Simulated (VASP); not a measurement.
# BAs (F-43m) in VASP: single point with LDA

Aim: the single point of BAs with LDA.

Everything below comes from runs of VASP 6.6.1. Logs are shortened: lines on timing, memory, paths and dates and some standing lists are left out, and cuts for length are marked.

### 1 The cell of the first run

Symmetry: F-43m, No. 216, cubic system. The conventional cell has a = 4.732 Å, b = 4.732 Å, c = 4.732 Å, α = 90.00°, β = 90.00°, γ = 90.00°. B (site symmetry -43m) has 4 As at 2.05 Å within 2.7 Å. As (site symmetry -43m) has 4 B at 2.05 Å within 2.7 Å.

### 2 Single point, LDA

Input file INCAR:

```
SYSTEM = BAs
PREC = Accurate
ENCUT = 500
EDIFF = 1E-6
ISMEAR = 0
SIGMA = 0.02
LREAL = .FALSE.
LASPH = .TRUE.
NELM = 120
ALGO = Normal
ISIF = 2
LWAVE = .FALSE.
LCHARG = .FALSE.
NBANDS = 16
GGA_COMPAT = .FALSE.
```

Input file KPOINTS:

```
Automatic mesh
0
G
  8 6 8
  0 0 0
```

Input file POSCAR:

```
BAs
1.0
    3.3459859229      0.0000000000      0.0000000000
    0.0000000000      4.7319387366      0.0000000000
    0.0000000000      0.0000000000      3.3459859229
B As
2 2
Direct
    0.0000000000      0.0000000000      0.0000000000
    0.5000000000      0.5000000000      0.4999853000
    0.5000000000      0.2500000000      0.0000000000
    0.0000000000      0.7500000000      0.4999853000
```

Potentials or basis: VASP PAW LDA potentials, release 64 (B, As).

Launch:

```bash
$ cat potpaw_LDA.64/B/POTCAR potpaw_LDA.64/As/POTCAR > POTCAR
$ mpirun -np 1 vasp_std > vasp.out
```

OUTCAR:

```text
SYSTEM = BAs
   PREC = Accurate
   ENCUT = 500
   EDIFF = 1E-6
   ISMEAR = 0
   LREAL = .FALSE.
   LASPH = .TRUE.
   NELM = 120
   ISIF = 2

 ion  position               nearest neighbor table
   1  0.000  0.000  0.000-   4 2.05   3 2.05   3 2.05   4 2.05
   2  0.500  0.500  0.500-   3 2.05   4 2.05   4 2.05   3 2.05
   3  0.500  0.250  0.000-   2 2.05   1 2.05   1 2.05   2 2.05
   4  0.000  0.750  0.500-   1 2.05   2 2.05   2 2.05   1 2.05

  LATTYP: Found a simple tetragonal cell.
 ALAT       =     3.3459859229
 C/A-ratio  =     1.4142135818

  Lattice vectors:

 A1 = (  -3.3459859229,   0.0000000000,   0.0000000000)
 A2 = (   0.0000000000,   0.0000000000,   3.3459859229)
 A3 = (   0.0000000000,   4.7319387366,   0.0000000000)

Analysis of symmetry for initial positions (statically):
=====================================================================
 Subroutine PRICEL returns:
 Original cell was already a primitive cell.

 Routine SETGRP: Setting up the symmetry group for a
 simple tetragonal supercell.

 Subroutine GETGRP returns: Found  4 space group operations
 (whereof  2 operations were pure point group operations)
 out of a pool of 16 trial point group operations.

The static configuration has the point symmetry C_1h.
 The point group associated with its full space group is C_2v.

Analysis of symmetry for dynamics (positions and initial velocities):
=====================================================================
 Subroutine PRICEL returns:
 Original cell was already a primitive cell.

 Routine SETGRP: Setting up the symmetry group for a
 simple tetragonal supercell.

 Subroutine GETGRP returns: Found  4 space group operations
 (whereof  2 operations were pure point group operations)
 out of a pool of 16 trial point group operations.

The dynamic configuration has the point symmetry C_1h.
 The point group associated with its full space group is C_2v.

 Subroutine INISYM returns: Found  4 space group operations
 (whereof  2 operations are pure point group operations),
 and found     1 'primitive' translations

----------------------------------------------------------------------------------------

                                     Primitive cell

  volume of cell :      52.9770

  direct lattice vectors                    reciprocal lattice vectors
     3.345985923  0.000000000  0.000000000     0.298865573  0.000000000  0.000000000
     0.000000000  4.731938737  0.000000000     0.000000000  0.211329870  0.000000000
     0.000000000  0.000000000  3.345985923     0.000000000  0.000000000  0.298865573

  length of vectors
     3.345985923  4.731938737  3.345985923     0.298865573  0.211329870  0.298865573

  position of ions in fractional coordinates (direct lattice)
     0.000000000  0.000000000  0.000000000
     0.500000000  0.500000000  0.499985300
     0.500000000  0.250000000  0.000000000
     0.000000000  0.750000000  0.499985300

  ion indices of the primitive-cell ions
   primitive index   ion index
                 1           1
                 2           2
                 3           3
                 4           4

----------------------------------------------------------------------------------------

 KPOINTS: Automatic mesh

Automatic generation of k-mesh.
 Grid dimensions read from file:
 generate k-points for:    8    6    8

 Generating k-lattice:

  Cartesian coordinates                     Fractional coordinates (reciprocal lattice)
     0.037358197  0.000000000  0.000000000     0.125000000  0.000000000  0.000000000
     0.000000000  0.035221645  0.000000000     0.000000000  0.166666667  0.000000000
     0.000000000  0.000000000  0.037358197     0.000000000  0.000000000  0.125000000

  Length of vectors
     0.037358197  0.035221645  0.037358197

  Shift w.r.t. Gamma in fractional coordinates (k-lattice)
     0.000000000  0.000000000  0.000000000

 Subroutine IBZKPT returns following result:
 ===========================================

 Found    100 irreducible k-points:

 Following reciprocal coordinates:
            Coordinates               Weight
  0.000000  0.000000  0.000000      1.000000
  0.125000  0.000000  0.000000      2.000000
  0.000000  0.000000 -0.125000      2.000000
  0.250000  0.000000  0.000000      2.000000
  0.000000  0.000000 -0.250000      2.000000
  0.375000  0.000000  0.000000      2.000000
[... 16 lines left out ...]
  0.000000  0.333333 -0.250000      4.000000
  0.375000  0.333333  0.000000      4.000000
 [... further k-points ...]
   k-points           NKPTS =    100   k-points in BZ     NKDIM =    100   number of bands    NBANDS=     16
   number of dos      NEDOS =    301   number of ions     NIONS =      4
   total plane-waves  NPLWV =  20736
   dimension x,y,z NGX =    24 NGY =   36 NGZ =   24
   dimension x,y,z NGXF=    48 NGYF=   72 NGZF=   48
   ions per type =               2   2
   NGX,Y,Z   is equivalent  to a cutoff of  11.92, 12.65, 11.92 a.u.
   NGXF,Y,Z  is equivalent  to a cutoff of  23.85, 25.30, 23.85 a.u.
 SYSTEM =  BAs
   PREC   = accura    normal or accurate (medium, high low for compatibility)
   ISTART =      0    job   : 0-new  1-cont  2-samecut
   ICHARG =      2    charge: 1-file 2-atom 10-const
   ISPIN  =      1    spin polarized calculation?
   LNONCOLLINEAR =      F non collinear calculations
   LSORBIT =      F    spin-orbit coupling
   LASPH  =      T    aspherical Exc in radial PAW
   ENCUT  =  500.0 eV  36.75 Ry    6.06 a.u.   6.10  8.63  6.10*2*pi/ulx,y,z
   NELM   =    120;   NELMIN=  2; NELMDL= -5     # of ELM steps
   EDIFF  = 0.1E-05   stopping-criterion for ELM
   LREAL  =      F    real-space projection
   EDIFFG = 0.1E-04   stopping-criterion for IOM
   NSW    =      0    number of steps for IOM
   IBRION =     -1    ionic relax: 0-MD 1-quasi-New 2-CG
   NFREE  =      0    steps in history (QN), initial steepest desc. (CG)
   ISIF   =      2    stress and relaxation
   ISYM   =      2    0-nonsym 1-usesym 2-fastsym
   POTIM  = 0.5000    time-step for ionic-motion
   TEBEG  =    0.0;   TEEND  =   0.0 temperature during run
   PSTRESS=    0.0 pullay stress
   NELECT =      16.0000    total number of electrons
   NUPDOWN=      -1.0000    fix difference up-down
   EMIN   =  10.00;   EMAX   =-10.00  energy-range for DOS
   EFERMI =   0.00;   METHOD = LEGACY
   ISMEAR =     0;   SIGMA  =   0.02  broadening in eV -4-tet -1-fermi 0-gaus
   EFERMI_NEDOS =   21; number of points for ismear=-14 and -15
   IALGO  =     38    algorithm
   IMIX   =      4    mixing-type and parameters
     AMIX     =   0.40;   BMIX     =  1.00
     AMIX_MAG =   1.60;   BMIX_MAG =  1.00
  volume/ion in A,a.u.               =      13.24        89.38
  Fermi-wavevector in a.u.,A,eV,Ry     =   1.098379  2.075636 16.414576  1.206437
  Thomas-Fermi vector in A             =   2.234756
   LORBIT       =      0    0 simple, 1 ext, 2 COOP (PROOUT), +10 PAW based schemes
   GGA     = CA    functional components
   LHFCALC =     F    Hartree Fock is set to
   AEXX    =    0.0000 exact exchange contribution
   IVDW    =     0    specifies the selected vdW correction
   LEPSILON=     F    determine dielectric tensor
   LRPA    =     F    only Hartree local field effects (RPA)
 non-spin polarized calculation
 Gauss-broadening in eV      SIGMA  =   0.02
  energy-cutoff  :      500.00
  volume of cell :       52.98
 maximum number of plane-waves:      1384
   NGX = 13   NGY = 17   NGZ = 13

 number of electron      15.9999995 magnetization

 Free energy of the ion-electron system (eV)
  ---------------------------------------------------
  ext. energy  EPLUGINS =         0.00000000
  ---------------------------------------------------
  free energy    TOTEN  =       -25.85033629 eV

  energy without entropy =      -25.85033629  energy(sigma->0) =      -25.85033629

 E-fermi :   6.6182     XC(G=0): -10.9029

 val. band max:        6.4817975793   @ k =   0.0000   0.0000   0.0000
 cond. band min:       7.5836855238   @ k =   0.0000   0.1667   0.0000
 fundamental gap:      1.1018879445
 Fermi energy:         6.6182316028

 k-point     1 :       0.0000    0.0000    0.0000
  band No.  band energies     occupation
      1      -9.1560      2.00000
      2      -4.8713      2.00000
      3      -2.1053      2.00000
      4       2.2858      2.00000
      5       2.2858      2.00000
      6       6.4816      2.00000
[... 8 lines left out ...]
     15      15.9824      0.00000
     16      17.9882      0.00000

 k-point     2 :       0.1250    0.0000    0.0000
  band No.  band energies     occupation
      1      -8.9809      2.00000
      2      -4.8339      2.00000
      3      -1.9891      2.00000
      4       1.4124      2.00000
      5       2.4421      2.00000
      6       5.2424      2.00000
[... 8 lines left out ...]
     15      16.6840      0.00000
     16      17.3056      0.00000

 k-point     3 :       0.0000    0.0000   -0.1250
  band No.  band energies     occupation
      1      -8.9809      2.00000
      2      -4.8339      2.00000
      3      -1.9891      2.00000
      4       1.4124      2.00000
      5       2.4421      2.00000
      6       5.2424      2.00000
[... 8 lines left out ...]
     15      16.6840      0.00000
     16      17.3035      0.00000

 k-point     4 :       0.2500    0.0000    0.0000
  band No.  band energies     occupation
      1      -8.4633      2.00000
      2      -4.9014      2.00000
      3      -1.7005      2.00000
      4       0.3180      2.00000
      5       2.8967      2.00000
      6       3.2032      2.00000
[... 8 lines left out ...]
     15      15.8014      0.00000
     16      16.3806      0.00000
[... 324 lines left out ...]
 k-point    22 :       0.2500    0.3333    0.0000
  band No.  band energies     occupation
      1      -7.8751      2.00000
      2      -6.2691      2.00000
      3      -1.0411      2.00000
      4       0.8392      2.00000
      5       2.4078      2.00000
      6       3.4551      2.00000
[... 8 lines left out ...]
     15      13.8204      0.00000
     16      14.5971      0.00000

 k-point    23 :       0.0000    0.3333   -0.2500
  band No.  band energies     occupation
      1      -7.8751      2.00000
      2      -6.2691      2.00000
      3      -1.0411      2.00000
      4       0.8392      2.00000
      5       2.4078      2.00000
      6       3.4551      2.00000
[... 8 lines left out ...]
     15      13.8204      0.00000
     16      14.5971      0.00000

 k-point    24 :       0.3750    0.3333    0.0000
  band No.  band energies     occupation
      1      -7.1184      2.00000
      2      -5.9716      2.00000
      3      -2.1489      2.00000
      4      -0.9143      2.00000
      5       2.9931      2.00000
      6       4.0170      2.00000
[... 8 lines left out ...]
     15      15.2140      0.00000
     16      15.4073      0.00000

 [... further k-points ...]

------------------------ aborting loop because EDIFF is reached ----------------------------------------

  FORCE on cell =-STRESS in cart. coord.  units (eV):
  Direction    XX          YY          ZZ          XY          YZ          ZX
  --------------------------------------------------------------------------------------
  -------------------------------------------------------------------------------------
  Total        0.3412921      0.3259931      0.3412907      0.0000000      0.0000000      0.0000000
  in kB       10.3216587      9.8589723     10.3216169      0.0000000      0.0000000      0.0000000
  external PRESSURE =      10.1674160 kB  Pullay stress =       0.0000000 kB

 VOLUME and BASIS-vectors are now :
 -----------------------------------------------------------------------------
  energy-cutoff  :      500.00
  volume of cell :       52.98
      direct lattice vectors                 reciprocal lattice vectors
     3.345985923  0.000000000  0.000000000     0.298865573  0.000000000  0.000000000
     0.000000000  4.731938737  0.000000000     0.000000000  0.211329870  0.000000000
     0.000000000  0.000000000  3.345985923     0.000000000  0.000000000  0.298865573

 POSITION                                       TOTAL-FORCE (eV/Angst)
 -----------------------------------------------------------------------------------
      0.00000      0.00000      0.00000         0.000000     -0.000000     -0.000640
      1.67299      2.36597      1.67294         0.000000     -0.000000      0.000640
      1.67299      1.18298      0.00000         0.000000      0.000000     -0.000705
      0.00000      3.54895      1.67294         0.000000      0.000000      0.000705
 -----------------------------------------------------------------------------------
    total drift:                                0.000000      0.000000     -0.000000

  FREE ENERGIE OF THE ION-ELECTRON SYSTEM (eV)
  ---------------------------------------------------
  free  energy   TOTEN  =       -25.8503362881 eV

  energy  without entropy=      -25.8503362881  energy(sigma->0) =      -25.85033629
```

Run time: 42 s. Hardware: 1 thread of Intel Xeon 8481C, shared host; peak memory 0.19 GiB.

Results:

```
Free energy            : -25.8503 eV
Pressure               : 1.0 GPa
Band gap on the k mesh : 1.10 eV
```
